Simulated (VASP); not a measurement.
# ScAl4 (P6_3/mmc) in VASP: a series of runs

Runs on ScAl4. Level: PBE. Tasks: single point.

Everything below comes from runs of VASP 6.6.1. Logs are shortened: lines on timing, memory, paths and dates and some standing lists are left out, and cuts for length are marked.

### 1 The cell of the first run

Symmetry: P6_3/mmc, No. 194, hexagonal system. The conventional cell has a = 2.871 Å, b = 2.871 Å, c = 22.683 Å, α = 90.00°, β = 90.00°, γ = 120.00°. Within 3.7 Å of Sc (site symmetry -6m2) lie 6 Al at 2.81 Å and 6 Sc at 2.87 Å. Within 3.7 Å of Al (site symmetry 3m) lie 12 Al at 2.81 to 2.87 Å. Al (site symmetry 3m) has 9 Al at 2.81 to 2.87 Å and 3 Sc at 2.81 Å within 3.7 Å.

### 2 Single point, PBE

Input file INCAR:

```
SYSTEM = ScAl4
ALGO = Fast
EDIFF = 1E-6
ENCUT = 520
GGA = PE
ISIF = 2
ISMEAR = 0
LASPH = .TRUE.
LCHARG = .TRUE.
LELF = .TRUE.
LREAL = .FALSE.
LVHAR = .TRUE.
LWAVE = .FALSE.
NBANDS = 34
NELM = 80
PREC = Accurate
SIGMA = 0.1
```

Input file KPOINTS:

```
k-points
0
G
  6 6 1
  0 0 0
```

Input file POSCAR:

```
ScAl4
1.0
    2.8706007700      0.0000000000      0.0000000000
   -1.4353003800      2.4860131900      0.0000000000
    0.0000000000      0.0000000000     22.6825739300
Sc Al
2 8
Direct
    0.3333333300      0.6666666700      0.7500000000
    0.6666666700      0.3333333300      0.2500000000
    0.3333333300      0.6666666700      0.9500000000
    0.3333333300      0.6666666700      0.1500000000
    0.3333333300      0.6666666700      0.3500000000
    0.3333333300      0.6666666700      0.5500000000
    0.6666666700      0.3333333300      0.0500000000
    0.6666666700      0.3333333300      0.4500000000
    0.6666666700      0.3333333300      0.6500000000
    0.6666666700      0.3333333300      0.8500000000
```

Potentials or basis: VASP PAW PBE potentials, release 64 (Sc_sv, Al).

The run is started by

```
$ cat potpaw_PBE.64/Sc_sv/POTCAR potpaw_PBE.64/Al/POTCAR > POTCAR
$ mpirun -np 1 vasp_std > vasp.out
```

OUTCAR:

```text
SYSTEM = ScAl4
   EDIFF = 1E-6
   ENCUT = 520
   GGA = PE
   ISIF = 2
   ISMEAR = 0
   LASPH = .TRUE.
   LREAL = .FALSE.
   NELM = 80
   PREC = Accurate

 ion  position               nearest neighbor table
   1  0.333  0.667  0.750-   9 2.81  10 2.81   9 2.81  10 2.81   9 2.81  10 2.81
   2  0.667  0.333  0.250-   4 2.81   5 2.81   4 2.81   5 2.81   4 2.81   5 2.81
   3  0.333  0.667  0.950-   7 2.81  10 2.81   7 2.81  10 2.81   7 2.81  10 2.81
   4  0.333  0.667  0.150-   2 2.81   7 2.81   2 2.81   7 2.81   2 2.81   7 2.81
   5  0.333  0.667  0.350-   2 2.81   8 2.81   2 2.81   8 2.81   2 2.81   8 2.81
   6  0.333  0.667  0.550-   8 2.81   9 2.81   8 2.81   9 2.81   8 2.81   9 2.81
   7  0.667  0.333  0.050-   3 2.81   4 2.81   3 2.81   4 2.81   3 2.81   4 2.81
   8  0.667  0.333  0.450-   6 2.81   5 2.81   6 2.81   5 2.81   6 2.81   5 2.81
   9  0.667  0.333  0.650-   1 2.81   6 2.81   1 2.81   6 2.81   1 2.81   6 2.81
  10  0.667  0.333  0.850-   1 2.81   3 2.81   1 2.81   3 2.81   1 2.81   3 2.81

  LATTYP: Found a hexagonal cell.
 ALAT       =     2.8706007700
 C/A-ratio  =     7.9016818246

  Lattice vectors:

 A1 = (   2.8706007700,   0.0000000000,   0.0000000000)
 A2 = (  -1.4353003800,   2.4860131900,   0.0000000000)
 A3 = (   0.0000000000,   0.0000000000,  22.6825739300)

Analysis of symmetry for initial positions (statically):
=====================================================================
 Subroutine PRICEL returns:
 Original cell was already a primitive cell.

 Routine SETGRP: Setting up the symmetry group for a
 hexagonal supercell.

 Subroutine GETGRP returns: Found 24 space group operations
 (whereof 12 operations were pure point group operations)
 out of a pool of 24 trial point group operations.

The static configuration has the point symmetry D_3d.
 The point group associated with its full space group is D_6h.

Analysis of symmetry for dynamics (positions and initial velocities):
=====================================================================
 Subroutine PRICEL returns:
 Original cell was already a primitive cell.

 Routine SETGRP: Setting up the symmetry group for a
 hexagonal supercell.

 Subroutine GETGRP returns: Found 24 space group operations
 (whereof 12 operations were pure point group operations)
 out of a pool of 24 trial point group operations.

The dynamic configuration has the point symmetry D_3d.
 The point group associated with its full space group is D_6h.

 Subroutine INISYM returns: Found 24 space group operations
 (whereof 12 operations are pure point group operations),
 and found     1 'primitive' translations

----------------------------------------------------------------------------------------

                                     Primitive cell

  volume of cell :     161.8708

  direct lattice vectors                    reciprocal lattice vectors
     2.870600770  0.000000000  0.000000000     0.348359135  0.201125240  0.000000000
    -1.435300380  2.486013190  0.000000000     0.000000000  0.402250480  0.000000000
     0.000000000  0.000000000 22.682573930     0.000000000  0.000000000  0.044086707

  length of vectors
     2.870600770  2.870600767 22.682573930     0.402250480  0.402250480  0.044086707

  position of ions in fractional coordinates (direct lattice)
     0.333333330  0.666666670  0.750000000
     0.666666670  0.333333330  0.250000000
     0.333333330  0.666666670  0.950000000
     0.333333330  0.666666670  0.150000000
     0.333333330  0.666666670  0.350000000
     0.333333330  0.666666670  0.550000000
     0.666666670  0.333333330  0.050000000
     0.666666670  0.333333330  0.450000000
     0.666666670  0.333333330  0.650000000
     0.666666670  0.333333330  0.850000000

  ion indices of the primitive-cell ions
   primitive index   ion index
                 1           1
                 2           2
                 3           3
                 4           4
                 5           5
                 6           6
                 7           7
                 8           8
                 9           9
                10          10

----------------------------------------------------------------------------------------

 KPOINTS: k-points

Automatic generation of k-mesh.
 Grid dimensions read from file:
 generate k-points for:    6    6    1

 Generating k-lattice:

  Cartesian coordinates                     Fractional coordinates (reciprocal lattice)
     0.058059856  0.033520873  0.000000000     0.166666667  0.000000000  0.000000000
     0.000000000  0.067041747  0.000000000     0.000000000  0.166666667  0.000000000
     0.000000000  0.000000000  0.044086707     0.000000000  0.000000000  1.000000000

  Length of vectors
     0.067041747  0.067041747  0.044086707

  Shift w.r.t. Gamma in fractional coordinates (k-lattice)
     0.000000000  0.000000000  0.000000000

 Subroutine IBZKPT returns following result:
 ===========================================

 Found      7 irreducible k-points:

 Following reciprocal coordinates:
            Coordinates               Weight
  0.000000  0.000000  0.000000      1.000000
  0.166667 -0.000000  0.000000      6.000000
  0.333333 -0.000000  0.000000      6.000000
  0.500000  0.000000  0.000000      3.000000
  0.166667  0.166667  0.000000      6.000000
  0.333333  0.166667  0.000000     12.000000
  0.333333  0.333333  0.000000      2.000000
   k-points           NKPTS =      7   k-points in BZ     NKDIM =      7   number of bands    NBANDS=     34
   number of dos      NEDOS =    301   number of ions     NIONS =     10
   total plane-waves  NPLWV = 103680
   dimension x,y,z NGX =    24 NGY =   24 NGZ =  180
   dimension x,y,z NGXF=    48 NGYF=   48 NGZF=  360
   ions per type =               2   8
   NGX,Y,Z   is equivalent  to a cutoff of  13.90, 13.90, 13.19 a.u.
   NGXF,Y,Z  is equivalent  to a cutoff of  27.80, 27.80, 26.39 a.u.
 SYSTEM =  ScAl4
   PREC   = accura    normal or accurate (medium, high low for compatibility)
   ISTART =      0    job   : 0-new  1-cont  2-samecut
   ICHARG =      2    charge: 1-file 2-atom 10-const
   ISPIN  =      1    spin polarized calculation?
   LNONCOLLINEAR =      F non collinear calculations
   LSORBIT =      F    spin-orbit coupling
   LASPH  =      T    aspherical Exc in radial PAW
   ENCUT  =  520.0 eV  38.22 Ry    6.18 a.u.   5.34  5.34 42.17*2*pi/ulx,y,z
   NELM   =     80;   NELMIN=  2; NELMDL= -5     # of ELM steps
   EDIFF  = 0.1E-05   stopping-criterion for ELM
   LREAL  =      F    real-space projection
   EDIFFG = 0.1E-04   stopping-criterion for IOM
   NSW    =      0    number of steps for IOM
   IBRION =     -1    ionic relax: 0-MD 1-quasi-New 2-CG
   NFREE  =      0    steps in history (QN), initial steepest desc. (CG)
   ISIF   =      2    stress and relaxation
   ISYM   =      2    0-nonsym 1-usesym 2-fastsym
   POTIM  = 0.5000    time-step for ionic-motion
   TEBEG  =    0.0;   TEEND  =   0.0 temperature during run
   PSTRESS=    0.0 pullay stress
   NELECT =      46.0000    total number of electrons
   NUPDOWN=      -1.0000    fix difference up-down
   EMIN   =  10.00;   EMAX   =-10.00  energy-range for DOS
   EFERMI =   0.00;   METHOD = LEGACY
   ISMEAR =     0;   SIGMA  =   0.10  broadening in eV -4-tet -1-fermi 0-gaus
   EFERMI_NEDOS =   21; number of points for ismear=-14 and -15
   IALGO  =     68    algorithm
   IMIX   =      4    mixing-type and parameters
     AMIX     =   0.40;   BMIX     =  1.00
     AMIX_MAG =   1.60;   BMIX_MAG =  1.00
  volume/ion in A,a.u.               =      16.19       109.24
  Fermi-wavevector in a.u.,A,eV,Ry     =   1.076311  2.033934 15.761616  1.158446
  Thomas-Fermi vector in A             =   2.212192
   LORBIT       =      0    0 simple, 1 ext, 2 COOP (PROOUT), +10 PAW based schemes
   GGA     = PE    functional components
   LHFCALC =     F    Hartree Fock is set to
   AEXX    =    0.0000 exact exchange contribution
   IVDW    =     0    specifies the selected vdW correction
   LEPSILON=     F    determine dielectric tensor
   LRPA    =     F    only Hartree local field effects (RPA)
 non-spin polarized calculation
 RMM-DIIS sequential band-by-band and
 Gauss-broadening in eV      SIGMA  =   0.10
  energy-cutoff  :      520.00
  volume of cell :      161.87
 maximum number of plane-waves:      4441
 NGX is ok and might be reduce to    24

 number of electron      46.0000005 magnetization

 Free energy of the ion-electron system (eV)
  ---------------------------------------------------
  ext. energy  EPLUGINS =         0.00000000
  ---------------------------------------------------
  free energy    TOTEN  =       -42.36553020 eV

  energy without entropy =      -42.34403613  energy(sigma->0) =      -42.35478316

 E-fermi :   7.8425     XC(G=0): -10.5553

 val. band max:        7.8080123882   @ k =   0.0000   0.0000   0.0000
 cond. band min:       7.9497682126   @ k =   0.3333   0.3333   0.0000
 fundamental gap:      0.1417558244
 Fermi energy:         7.8424867220

 k-point     1 :       0.0000    0.0000    0.0000
  band No.  band energies     occupation
      1     -40.8046      2.00000
      2     -40.8046      2.00000
      3     -19.6131      2.00000
      4     -19.6130      2.00000
      5     -18.9351      2.00000
      6     -18.9351      2.00000
[... 26 lines left out ...]
     33      14.3168      0.00000
     34      15.1941      0.00000

 k-point     2 :       0.1667   -0.0000    0.0000
  band No.  band energies     occupation
      1     -40.7584      2.00000
      2     -40.7584      2.00000
      3     -19.5646      2.00000
      4     -19.5646      2.00000
      5     -19.2024      2.00000
      6     -19.2023      2.00000
[... 26 lines left out ...]
     33      12.8615      0.00000
     34      13.0069      0.00000
[... 146 lines left out ...]
     33      10.0188      0.00000
     34      10.3327      0.00000

 k-point     7 :       0.3333    0.3333    0.0000
  band No.  band energies     occupation
      1     -40.5935      2.00000
      2     -40.5935      2.00000
      3     -19.6520      2.00000
      4     -19.6520      2.00000
      5     -19.6425      2.00000
      6     -19.6425      2.00000
[... 26 lines left out ...]
     33       9.4558      0.00000
     34       9.7530      0.00000

------------------------ aborting loop because EDIFF is reached ----------------------------------------

  FORCE on cell =-STRESS in cart. coord.  units (eV):
  Direction    XX          YY          ZZ          XY          YZ          ZX
  --------------------------------------------------------------------------------------
  -------------------------------------------------------------------------------------
  Total       11.2823438     11.2823438      9.6296210      0.0000000      0.0000000      0.0000000
  in kB      111.6712433    111.6712432     95.3127972      0.0000002      0.0000000      0.0000000
  external PRESSURE =     106.2184279 kB  Pullay stress =       0.0000000 kB

 VOLUME and BASIS-vectors are now :
 -----------------------------------------------------------------------------
  energy-cutoff  :      520.00
  volume of cell :      161.87
      direct lattice vectors                 reciprocal lattice vectors
     2.870600770  0.000000000  0.000000000     0.348359135  0.201125240  0.000000000
    -1.435300380  2.486013190  0.000000000     0.000000000  0.402250480  0.000000000
     0.000000000  0.000000000 22.682573930     0.000000000  0.000000000  0.044086707

 POSITION                                       TOTAL-FORCE (eV/Angst)
 -----------------------------------------------------------------------------------
     -0.00000      1.65734     17.01193         0.000000     -0.000000      0.000000
      1.43530      0.82867      5.67064         0.000000      0.000000      0.000000
     -0.00000      1.65734     21.54845        -0.000000     -0.000000     -0.057421
     -0.00000      1.65734      3.40239         0.000000     -0.000000     -0.788956
     -0.00000      1.65734      7.93890         0.000000     -0.000000      0.788956
     -0.00000      1.65734     12.47542        -0.000000      0.000000      0.057421
      1.43530      0.82867      1.13413         0.000000      0.000000      0.057421
      1.43530      0.82867     10.20716         0.000000     -0.000000     -0.057421
      1.43530      0.82867     14.74367        -0.000000      0.000000     -0.788956
      1.43530      0.82867     19.28019        -0.000000      0.000000      0.788956
 -----------------------------------------------------------------------------------
    total drift:                               -0.000005      0.000003     -0.000000

  FREE ENERGIE OF THE ION-ELECTRON SYSTEM (eV)
  ---------------------------------------------------
  free  energy   TOTEN  =       -42.3655301952 eV

  energy  without entropy=      -42.3440361316  energy(sigma->0) =      -42.35478316
```

It took 34 s on 1 thread of Intel Xeon 6975P-C (Granite Rapids), shared host; peak memory 0.31 GiB.

Results:

```yaml
Free_energy: -42.3655 eV
Pressure: 10.6 GPa
Largest_force: 0.789 eV/Å
Band_gap_on_the_k_mesh: zero (bands 23 and 24 overlap by 3.58 eV)
```

Forces in eV/Å, atoms in the order of the input:
```
Sc   0.000  0.000  0.000
Sc   0.000  0.000  0.000
Al   0.000  0.000 -0.057
Al   0.000  0.000 -0.789
Al   0.000  0.000  0.789
Al   0.000  0.000  0.057
Al   0.000  0.000  0.057
Al   0.000  0.000 -0.057
Al   0.000  0.000 -0.789
Al   0.000  0.000  0.789
```

Caveat: the k points lie up to 0.42 Å⁻¹ apart, too coarse for converged energies and pressures of a metal.

### 3 Single point, PBE

This run uses another cell than the first one, of 18.22 Å³/atom.

Input file INCAR:

```
SYSTEM = ScAl4
PREC = Accurate
ENCUT = 520
EDIFF = 1E-6
ISMEAR = 0
SIGMA = 0.1
LREAL = .FALSE.
LASPH = .TRUE.
NELM = 100
ALGO = Normal
ISIF = 2
LWAVE = .FALSE.
LCHARG = .FALSE.
GGA = PE
NBANDS = 34
```

Input file KPOINTS:

```
regular mesh
0
G
  6 6 1
  0 0 0
```

Input file POSCAR:

```
ScAl4
1.0
    3.0155327592     -0.0000000030      0.0000000000
   -1.5077663770      2.6115279770      0.0000000000
    0.0000000000      0.0000000000     23.1299457106
Sc Al
2 8
Direct
    0.3333333333      0.6666666667      0.7500000000
    0.6666666667      0.3333333333      0.2500000000
    0.3333333333      0.6666666667      0.9507462825
    0.3333333333      0.6666666667      0.1460073489
    0.3333333333      0.6666666667      0.3539926511
    0.3333333333      0.6666666667      0.5492537175
    0.6666666667      0.3333333333      0.0492537175
    0.6666666667      0.3333333333      0.4507462825
    0.6666666667      0.3333333333      0.6460073489
    0.6666666667      0.3333333333      0.8539926511
```

Potentials or basis: VASP PAW PBE potentials, release 64 (Sc_sv, Al).

The run is started by

```
$ cat potpaw_PBE.64/Sc_sv/POTCAR potpaw_PBE.64/Al/POTCAR > POTCAR
$ mpirun -np 1 vasp_std > vasp.out
```

Wall time 26 s (1 thread of Intel Xeon 6975P-C (Granite Rapids), shared host); peak memory 0.31 GiB.

It converged, with:

* Free energy: -43.1345 eV
* Pressure: 0.1 GPa
* Largest force: 0.005 eV/Å
* Band gap on the k mesh: zero (bands 23 and 24 overlap by 3.44 eV)

Forces in eV/Å, atoms in the order of the input:
```
Sc   0.000  0.000  0.000
Sc   0.000  0.000  0.000
Al   0.000  0.000  0.001
Al   0.000  0.000 -0.005
Al   0.000  0.000  0.005
Al   0.000  0.000 -0.001
Al   0.000  0.000 -0.001
Al   0.000  0.000  0.001
Al   0.000  0.000 -0.005
Al   0.000  0.000  0.005
```

Levels at points of the mesh, in eV from the Fermi level:
```
           k point  band 21  band 22  band 23  band 24  band 25  band 26  band 27  band 28
(0.00, 0.00, 0.00)     0.35     0.77     2.00     2.00     2.00     2.00     3.32     3.58
(0.50, 0.00, 0.00)    -1.79    -1.24    -1.08    -0.80    -0.72    -0.05     1.04     1.15
```

Caveat: the k points lie up to 0.40 Å⁻¹ apart, too coarse for converged energies and pressures of a metal.

The gap in the log of VASP goes by the Fermi energy; the results here count the filled bands.